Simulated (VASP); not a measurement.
# NaW (P4/mmm) in VASP: further runs, part 2 of 2

VASP 6.6.1. Earlier steps stand in the parts before.

## Step 4: Relaxation of cell and atoms, PBE

INCAR

```
  PREC = Accurate
  ENCUT = 600
  EDIFF = 1E-6
  ISMEAR = 0
  SIGMA = 0.1
  LREAL = F
  LASPH = T
  NELM = 60
  ALGO = Normal
  ISIF = 3
  LWAVE = F
  LCHARG = F
  GGA = PE
  IBRION = 2
  NSW = 90
  EDIFFG = -0.04
```

KPOINTS

```
Automatic mesh
0
Gamma
  6 6 4
```

POSCAR

```
NaW
1.0
    2.6720850891      0.0000000000      0.0000000000
    0.0000000000      2.6720850891      0.0000000000
    0.0000000000      0.0000000000      5.9859326738
Na W
1 1
Direct
    0.5000000000      0.5000000000      0.0000000000
    0.5000000000      0.5000000000      0.5000000000
```

Potentials or basis: VASP PAW PBE potentials, release 64 (Na_pv, W_sv).

On the command line:

```sh
cat potpaw_PBE.64/Na_pv/POTCAR potpaw_PBE.64/W_sv/POTCAR > POTCAR
mpirun -np 1 vasp_std > vasp.out
```

OUTCAR:

```text
PREC = Accurate
   ENCUT = 600
   EDIFF = 1E-6
   ISMEAR = 0
   LREAL = F
   LASPH = T
   NELM = 60
   ISIF = 3
   GGA = PE
   IBRION = 2
   NSW = 90
   EDIFFG = -0.04

 ion  position               nearest neighbor table
   1  0.500  0.500  0.000-   2 2.99   2 2.99
   2  0.500  0.500  0.500-   1 2.99   1 2.99

  LATTYP: Found a simple tetragonal cell.
 ALAT       =     2.6720850891
 C/A-ratio  =     2.2401729265

  Lattice vectors:

 A1 = (   2.6720850891,   0.0000000000,   0.0000000000)
 A2 = (   0.0000000000,   2.6720850891,   0.0000000000)
 A3 = (   0.0000000000,   0.0000000000,   5.9859326738)

Analysis of symmetry for initial positions (statically):
=====================================================================
 Subroutine PRICEL returns:
 Original cell was already a primitive cell.

 Routine SETGRP: Setting up the symmetry group for a
 simple tetragonal supercell.

 Subroutine GETGRP returns: Found 16 space group operations
 (whereof 16 operations were pure point group operations)
 out of a pool of 16 trial point group operations.

The static configuration has the point symmetry D_4h.

Analysis of symmetry for dynamics (positions and initial velocities):
=====================================================================
 Subroutine PRICEL returns:
 Original cell was already a primitive cell.

 Routine SETGRP: Setting up the symmetry group for a
 simple tetragonal supercell.

 Subroutine GETGRP returns: Found 16 space group operations
 (whereof 16 operations were pure point group operations)
 out of a pool of 16 trial point group operations.

The dynamic configuration has the point symmetry D_4h.

 Subroutine INISYM returns: Found 16 space group operations
 (whereof 16 operations are pure point group operations),
 and found     1 'primitive' translations

----------------------------------------------------------------------------------------

                                     Primitive cell

  volume of cell :      42.7398

  direct lattice vectors                    reciprocal lattice vectors
[... 101 lines left out ...]
   EFERMI =   0.00;   METHOD = LEGACY
   ISMEAR =     0;   SIGMA  =   0.10  broadening in eV -4-tet -1-fermi 0-gaus
   EFERMI_NEDOS =   21; number of points for ismear=-14 and -15
   IALGO  =     38    algorithm
   IMIX   =      4    mixing-type and parameters
     AMIX     =   0.40;   BMIX     =  1.00
     AMIX_MAG =   1.60;   BMIX_MAG =  1.00
  volume/ion in A,a.u.               =      21.37       144.21
  Fermi-wavevector in a.u.,A,eV,Ry     =   1.291825  2.441196 22.705575  1.668813
  Thomas-Fermi vector in A             =   2.423571
   LORBIT       =      0    0 simple, 1 ext, 2 COOP (PROOUT), +10 PAW based schemes
   GGA     = PE    functional components
   LHFCALC =     F    Hartree Fock is set to
   AEXX    =    0.0000 exact exchange contribution
   IVDW    =     0    specifies the selected vdW correction
   LEPSILON=     F    determine dielectric tensor
   LRPA    =     F    only Hartree local field effects (RPA)
 conjugate gradient relaxation of ions
 non-spin polarized calculation
 Gauss-broadening in eV      SIGMA  =   0.10
  energy-cutoff  :      600.00
  volume of cell :       42.74
 maximum number of plane-waves:      1464
 NGX is ok and might be reduce to    24

--------------------------------------- Ionic step        1  -------------------------------------------

 number of electron      20.9999996 magnetization

 Free energy of the ion-electron system (eV)
  ---------------------------------------------------
  ext. energy  EPLUGINS =         0.00000000
  ---------------------------------------------------
  free energy    TOTEN  =       -11.65672819 eV

  energy without entropy =      -11.64346810  energy(sigma->0) =      -11.65009815

 E-fermi :   4.5603     XC(G=0):  -9.9860

 val. band max:        4.4820615702   @ k =   0.3333   0.1667   0.2500
 cond. band min:       4.5858587151   @ k =   0.3333   0.1667   0.5000
 fundamental gap:      0.1037971449
 Fermi energy:         4.5602620759

 k-point     1 :       0.0000    0.0000    0.0000
  band No.  band energies     occupation
      1     -69.0736      2.00000
      2     -33.3523      2.00000
      3     -32.6824      2.00000
      4     -32.6824      2.00000
      5     -20.3148      2.00000
      6     -20.2665      2.00000
      7     -20.2665      2.00000
      8      -1.8470      2.00000
      9       1.4694      2.00000
     10       1.5193      2.00000
     11       3.9492      2.00000
     12       6.5488      0.00000
     13       7.6408      0.00000
     14       7.6408      0.00000
[... 534 lines left out ...]
--------------------------------------- Ionic step        5  -------------------------------------------

 number of electron      20.9999999 magnetization

 Free energy of the ion-electron system (eV)
  ---------------------------------------------------
  ext. energy  EPLUGINS =         0.00000000
  ---------------------------------------------------
  free energy    TOTEN  =       -11.71842275 eV

  energy without entropy =      -11.70611404  energy(sigma->0) =      -11.71226840

 E-fermi :   5.1165     XC(G=0): -10.2388

 val. band max:        5.0336760512   @ k =   0.3333   0.1667   0.2500
 cond. band min:       5.1314113928   @ k =   0.3333   0.1667   0.5000
 fundamental gap:      0.0977353416
 Fermi energy:         5.1165466648

 k-point     1 :       0.0000    0.0000    0.0000
  band No.  band energies     occupation
      1     -68.4441      2.00000
      2     -32.7610      2.00000
      3     -31.9248      2.00000
      4     -31.9248      2.00000
      5     -19.9933      2.00000
      6     -19.9180      2.00000
      7     -19.9180      2.00000
      8      -1.5640      2.00000
      9       1.6867      2.00000
     10       1.7645      2.00000
     11       4.2853      2.00000
     12       6.9766      0.00000
     13       8.5264      0.00000
     14       8.5264      0.00000
[... 420 lines left out ...]
  FREE ENERGIE OF THE ION-ELECTRON SYSTEM (eV)
  ---------------------------------------------------
  free  energy   TOTEN  =       -11.7184227516 eV

  energy  without entropy=      -11.7061140445  energy(sigma->0) =      -11.71226840

 reached required accuracy - stopping structural energy minimisation
```

CONTCAR:

```text
NaW
   1.00000000000000
     2.5992341808961261    0.0000000000000000   -0.0000000000000000
    -0.0000000000000000    2.5992341808961261    0.0000000000000000
    -0.0000000000000000   -0.0000000000000000    5.9621102737099250
  Na              W
     1     1
Direct
     0.5000000000000000    0.5000000000000000    0.0000000000000000
     0.5000000000000000    0.5000000000000000    0.5000000000000000

  0.00000000E+00  0.00000000E+00  0.00000000E+00
  0.00000000E+00  0.00000000E+00  0.00000000E+00
```

Wall time 24 s (1 thread of Intel Xeon 6975P-C (Granite Rapids), shared host); peak memory 0.19 GiB.

What came out:

```
Free energy                           : -11.7184 eV
Relaxed volume                        : 20.14 Å³/atom
Relaxed cell                          : a = 2.599 Å, b = 2.599 Å, c = 5.962 Å, α = 90.00°, β = 90.00°, γ = 90.00°
Space group after relaxing (to 0.1 Å) : P4/mmm (No. 123)
Energy gained by relaxing             : 30.8 meV/atom
Ionic steps                           : 5
Pressure after relaxing               : 0.0 GPa
Band gap on the k mesh                : zero (an odd number of electrons rules out a gap without spin polarisation)
```

Step by step:
```
step  energy change (eV)  largest force (eV/Å)  pressure (GPa)  volume (Å³)
   1              0.0000                0.0000           -5.50        42.74
   2              0.0031                0.0000            6.66        38.32
   3             -0.0614                0.0000           -0.28        40.46
   4             -0.0614                0.0000           -0.14        40.42
   5             -0.0617                0.0000           -0.03        40.28
```

Final structure:
```
Na W
1.0
     2.59923    0.00000    0.00000
     0.00000    2.59923    0.00000
     0.00000    0.00000    5.96211
Na W
1 1
Direct
  0.50000 0.50000 0.00000
  0.50000 0.50000 0.50000
```

Caveat: the k points lie up to 0.40 Å⁻¹ apart in the final cell, too coarse for converged energies and pressures of a metal; spin-orbit coupling is left out, which moves the levels of the heavy elements.

## Step 5: Single point, PBE

This run uses another cell than the first one, of 20.34 Å³/atom.

INCAR

```
SYSTEM = NaW
PREC = Accurate ; ENCUT = 520
EDIFF = 1E-7 ; ISMEAR = 0
SIGMA = 0.1 ; LREAL = .FALSE.
LASPH = .TRUE. ; NELM = 80
ALGO = Fast ; ISIF = 2
LWAVE = .FALSE. ; LCHARG = .FALSE.
GGA = PE ; NBANDS = 18
```

KPOINTS

```
regular mesh
0
G
  22 22 10
  0 0 0
```

POSCAR

```
NaW
1.0
    2.6107571169      0.0000000000      0.0000000000
    0.0000000000      2.6107571169      0.0000000000
    0.0000000000      0.0000000000      5.9669120520
Na W
1 1
Direct
    0.5000000000      0.5000000000      0.0000000000
    0.5000000000      0.5000000000      0.5000000000
```

On the command line:

```sh
cat potpaw_PBE.64/Na_pv/POTCAR potpaw_PBE.64/W_sv/POTCAR > POTCAR
mpirun -np 1 vasp_std > vasp.out
```

Wall time 2 min (1 thread of Intel Xeon 6975P-C (Granite Rapids), shared host); peak memory 0.41 GiB.

It converged, with:

```yaml
Free_energy: -11.6071 eV
Pressure: 0.2 GPa
Band_gap_on_the_k_mesh: zero (an odd number of electrons rules out a gap without spin polarisation)
```

Stress tensor (GPa, compression positive):
```
0.32 0.00 0.00
0.00 0.32 0.00
0.00 0.00 0.01
```

Levels at points of the mesh, in eV from the Fermi level:
```tsv
k point	band 6	band 7	band 8	band 9	band 10	band 11	band 12	band 13	band 14	band 15
(0.00, 0.00, 0.00)	-25.00	-25.00	-6.78	-3.58	-3.40	-0.86	1.81	3.19	3.19	5.46
(0.50, 0.00, 0.00)	-25.00	-24.96	-3.37	-2.94	-0.67	0.34	1.74	3.85	4.47	4.53
(0.50, 0.50, 0.00)	-25.38	-24.94	-4.53	-1.26	-1.26	1.35	5.87	5.93	5.93	8.15
(0.00, 0.00, 0.50)	-25.00	-25.00	-6.53	-3.58	-3.39	-2.23	3.19	3.19	4.54	5.46
(0.50, 0.00, 0.50)	-25.00	-24.96	-3.33	-3.04	-0.21	1.05	1.74	2.59	3.32	3.86
(0.50, 0.50, 0.50)	-25.38	-24.94	-4.52	-1.27	-1.27	1.53	5.29	6.65	6.65	8.15
```

Caveat: spin-orbit coupling is left out, which moves the levels of the heavy elements.

## Step 6: Relaxation of cell and atoms, PBE

This run uses another cell than the first one, of 20.15 Å³/atom.

INCAR

```
SYSTEM = NaW
  ALGO = Fast
  EDIFF = 1E-7
  EDIFFG = -0.01
  ENCUT = 600
  GGA = PE
  IBRION = 2
  ISIF = 3
  ISMEAR = 0
  LASPH = .True.
  LCHARG = .False.
  LREAL = .False.
  LWAVE = .False.
  NELM = 60
  NSW = 100
  PREC = Accurate
  SIGMA = 0.1
```

KPOINTS

```
k-points
0
Gamma
  22 22 10
  0 0 0
```

POSCAR

```
NaW
1.0
    2.5977136386      0.0000000000      0.0000000000
    0.0000000000      2.5977136386      0.0000000000
    0.0000000000      0.0000000000      5.9713697179
Na W
1 1
Direct
    0.5000000000      0.5000000000      0.0000000000
    0.5000000000      0.5000000000      0.5000000000
```

Potentials or basis: VASP PAW PBE potentials, release 64 (Na_pv, W_sv).

On the command line:

```sh
cat potpaw_PBE.64/Na_pv/POTCAR potpaw_PBE.64/W_sv/POTCAR > POTCAR
mpirun -np 1 vasp_std > vasp.out
```

OUTCAR:

```text
SYSTEM = NaW
   EDIFF = 1E-7
   EDIFFG = -0.01
   ENCUT = 600
   GGA = PE
   IBRION = 2
   ISIF = 3
   ISMEAR = 0
   LASPH = .True.
   LREAL = .False.
   NELM = 60
   NSW = 100
   PREC = Accurate

 ion  position               nearest neighbor table
   1  0.500  0.500  0.000-   2 2.99   2 2.99
   2  0.500  0.500  0.500-   1 2.99   1 2.99

  LATTYP: Found a simple tetragonal cell.
 ALAT       =     2.5977136386
 C/A-ratio  =     2.2987020698

  Lattice vectors:

 A1 = (   2.5977136386,   0.0000000000,   0.0000000000)
 A2 = (   0.0000000000,   2.5977136386,   0.0000000000)
 A3 = (   0.0000000000,   0.0000000000,   5.9713697179)

Analysis of symmetry for initial positions (statically):
=====================================================================
 Subroutine PRICEL returns:
[... 270 lines left out ...]
      6     -19.9123      2.00000
      7     -19.9123      2.00000
      8      -1.6875      2.00000
      9       1.5168      2.00000
     10       1.6916      2.00000
     11       4.2239      2.00000
     12       6.8992      0.00000
     13       8.2578      0.00000
     14       8.2578      0.00000
[... 377 lines left out ...]
      1     -68.6795      2.00000
      2     -32.9513      2.00000
      3     -32.3213      2.00000
      4     -32.3106      2.00000
      5     -19.9634      2.00000
      6     -19.9504      2.00000
      7     -19.9427      2.00000
      8      -1.1090      2.00000
      9       2.0070      2.00000
     10       2.0943      2.00000
     11       4.0639      2.00000
     12       7.1235      0.00000
     13       7.7537      0.00000
     14       8.4450      0.00000

 [... further k-points ...]

------------------------ aborting loop because EDIFF is reached ----------------------------------------

  FORCE on cell =-STRESS in cart. coord.  units (eV):
  Direction    XX          YY          ZZ          XY          YZ          ZX
  --------------------------------------------------------------------------------------
  -------------------------------------------------------------------------------------
  Total       -0.0025121     -0.0025121      0.0050994      0.0000000      0.0000000     -0.0000000
  in kB       -0.0987446     -0.0987446      0.2004421      0.0000000      0.0000000     -0.0000000
  external PRESSURE =       0.0009843 kB  Pullay stress =       0.0000000 kB
[... 17 lines left out ...]
  FREE ENERGIE OF THE ION-ELECTRON SYSTEM (eV)
  ---------------------------------------------------
  free  energy   TOTEN  =       -11.6072635044 eV

  energy  without entropy=      -11.5985034974  energy(sigma->0) =      -11.60288350

 reached required accuracy - stopping structural energy minimisation
```

OSZICAR:

```text
N       E                     dE             d eps       ncg     rms          rms(c)
DAV:   1     0.204021691154E+03    0.20402E+03   -0.13992E+04 13448   0.190E+03
DAV:   2    -0.461866477580E+01   -0.20864E+03   -0.20570E+03 14586   0.485E+02
DAV:   3    -0.119902615729E+02   -0.73716E+01   -0.71480E+01 16080   0.905E+01
DAV:   4    -0.121021638429E+02   -0.11190E+00   -0.11038E+00 15204   0.123E+01
[... 31 lines left out ...]
RMM:   6    -0.116072608913E+02   -0.58566E-05   -0.16702E-04 15793   0.171E-01    0.132E-02
RMM:   7    -0.116072633244E+02   -0.24331E-05   -0.38079E-05 15537   0.741E-02    0.775E-03
RMM:   8    -0.116072632553E+02    0.69104E-07   -0.62703E-06 15551   0.305E-02    0.214E-03
RMM:   9    -0.116072634433E+02   -0.18805E-06   -0.12475E-06 14010   0.132E-02    0.122E-03
RMM:  10    -0.116072635044E+02   -0.61020E-07   -0.18826E-07  8906   0.621E-03
   3 F= -.11607264E+02 E0= -.11602884E+02  d E =-.317556E-02
```

Run time: 3.9 min. Hardware: 1 thread of Intel Xeon 6975P-C (Granite Rapids), shared host; peak memory 0.45 GiB.

What came out:

- Free energy: -11.6073 eV
- Relaxed volume: 20.38 Å³/atom
- Relaxed cell: a = 2.613 Å, b = 2.613 Å, c = 5.968 Å, α = 90.00°, β = 90.00°, γ = 90.00°
- Space group after relaxing (to 0.1 Å): P4/mmm (No. 123)
- Energy gained by relaxing: 1.6 meV/atom
- Ionic steps: 3
- Pressure after relaxing: 0.0 GPa
- Band gap on the k mesh: zero (an odd number of electrons rules out a gap without spin polarisation)

Step by step:
```tsv
step	energy change (eV)	largest force (eV/Å)	pressure (GPa)	volume (Å³)
1	0.0000	0.0000	1.33	40.30
2	0.0006	0.0000	-1.33	41.28
3	-0.0032	0.0000	0.00	40.76
```

Final structure:
```
CELL_PARAMETERS angstrom
2.61349 0.00000 0.00000
0.00000 2.61349 0.00000
0.00000 0.00000 5.96759
ATOMIC_POSITIONS crystal
Na 0.50000 0.50000 0.00000
W 0.50000 0.50000 0.50000
```

Caveat: spin-orbit coupling is left out, which moves the levels of the heavy elements.

## Step 7: Summary

```tsv
task	cell	k mesh	cutoff (eV)	gap on the mesh (eV)	pressure (GPa)	relaxed volume (Å³/atom)
single point	a = 2.672, b = 2.672, c = 5.986 Å, 2 atoms	4 × 4 × 4	520	none	0.1	-
single point	a = 2.598, b = 2.598, c = 5.971 Å, 2 atoms	6 × 6 × 4	520	none	0.1	-
relaxation of cell and atoms	relaxed from a = 2.672, b = 2.672, c = 5.986 Å, 2 atoms	6 × 6 × 4	600	none	0.0	20.14
single point	a = 2.611, b = 2.611, c = 5.967 Å, 2 atoms	22 × 22 × 10	520	none	0.2	-
relaxation of cell and atoms	relaxed from a = 2.598, b = 2.598, c = 5.971 Å, 2 atoms	22 × 22 × 10	600	none	0.0	20.38
```

Alike in all rows: level PBE; potentials or basis VASP PAW PBE potentials, release 64 (Na_pv, W_sv); no spin polarisation; smearing gaussian 0.1 eV.

Caveats: some runs use coarse meshes; spin-orbit coupling is left out, which moves the levels of the heavy elements.

Absolute energies hang on the potentials; compare differences alone.

The gap in the log of VASP goes by the Fermi energy; the results here count the filled bands.